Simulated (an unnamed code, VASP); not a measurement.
**Sr2BeTe3 in VASP and in the unnamed code**

File INCAR:

```
  ALGO = Normal
  EDIFF = 1E-7
  ENCUT = 520
  GGA = PE
  ISIF = 2
  ISMEAR = 0
  LASPH = True
  LCHARG = False
  LREAL = False
  LWAVE = False
  NBANDS = 29
  NELM = 100
  PREC = Accurate
  SIGMA = 0.1
```

KPOINTS

```
k-points
0
Gamma
  6 6 2
```

File POSCAR:

```
Sr2BeTe3
1.0
    4.7644881100      0.0000000000      0.0000000000
   -2.3822440500      4.1261677400      0.0000000000
    0.0000000000      0.0000000000     12.8920591500
Sr Be Te
2 1 3
Direct
    0.3333333300      0.6666666700      0.4769883700
    0.6666666700      0.3333333300      0.8647946600
    0.0000000000      0.0000000000      0.1830441600
    0.0000000000      0.0000000000      0.0000000000
    0.3333333300      0.6666666700      0.2243874300
    0.6666666700      0.3333333300      0.6121937100
```

Input for the unnamed code:

```yaml
crystal:
  lattice:
    - [4.76448811, 0.0, 0.0]
    - [-2.38224405, 4.12616774, 0.0]
    - [0.0, 0.0, 12.89205915]
  atoms:
    - { symbol: Sr, position: [0.33333333, 0.66666667, 0.47698837] }
    - { symbol: Sr, position: [0.66666667, 0.33333333, 0.86479466] }
    - { symbol: Be, position: [0.0, 0.0, 0.18304416] }
    - { symbol: Te, position: [0.0, 0.0, 0.0] }
    - { symbol: Te, position: [0.33333333, 0.66666667, 0.22438743] }
    - { symbol: Te, position: [0.66666667, 0.33333333, 0.61219371] }
basis:
  ecutwfc: 420
kpoints:
  mp_grid: { grid: [6, 6, 2] }
hamiltonian:
  xc: pbe
scf:
  occupations: { method: gaussian, width: 0.1 }
  lower_state_search: "off"
output:
  forces: true
  stress: true
  eigenvalues: true
```

Alike in both runs: task single point; functional PBE; k mesh 6 × 6 × 2; occupations gaussian, width 0.1 eV; no spin polarisation.

|  | VASP | unnamed code |
| --- | --- | --- |
| version | VASP 6.6.1 | unnamed code |
| potentials or method | VASP PAW PBE potentials, release 64 (Sr_sv, Be, Te) | scalar-relativistic, plane waves, PAW |
| plane-wave cutoff (eV) | 520 | 420 |
| valence electrons in the cell | 40 | 70 |

The unnamed code gave:

| Item | Value |
| --- | --- |
| gap on the k mesh at the Fermi level (eV) | 1.11 |
| least direct gap on the mesh (eV) | 1.11 |
| pressure (GPa) | -1.4 |
| traceless stress, the component that is largest in VASP (GPa) | 0.10 |
| rms of the force components (eV/Å) | 0.321 |

Problem. Which values does VASP return?

Solution. gap on the k mesh at the Fermi level (eV): 1.11; least direct gap on the mesh (eV): 1.11; pressure (GPa): -1.4; traceless stress, the component that is largest in VASP (GPa): 0.14; rms of the force components (eV/Å): 0.321.

Atom by atom the forces differ by 0.006 eV/Å (rms over components). VASP's potentials hold 40 valence electrons a cell and the unnamed code's 70, so a difference there can come from the potentials and not from the codes.

Spin-orbit coupling is off throughout.

Cost of the runs:

|  | VASP | unnamed code |
| --- | --- | --- |
| wall time | not given | 11 s |
| run on | 1 core | 1 thread |
| processor | virtual AMD Turin | Intel Xeon at 2.7 GHz |
| launch command | `mpirun -np 1 vasp_std > vasp.out` | `dft run input.yaml --threads 1 --pin off --max-ram 2560MiB --backend cpu --events-out ev --progress --plain --runs-dir out` |

Each run was timed once on a shared host, so it is rough. A time includes anything else that the run computed. The unnamed code was a development build. These times show the scale of the cost.
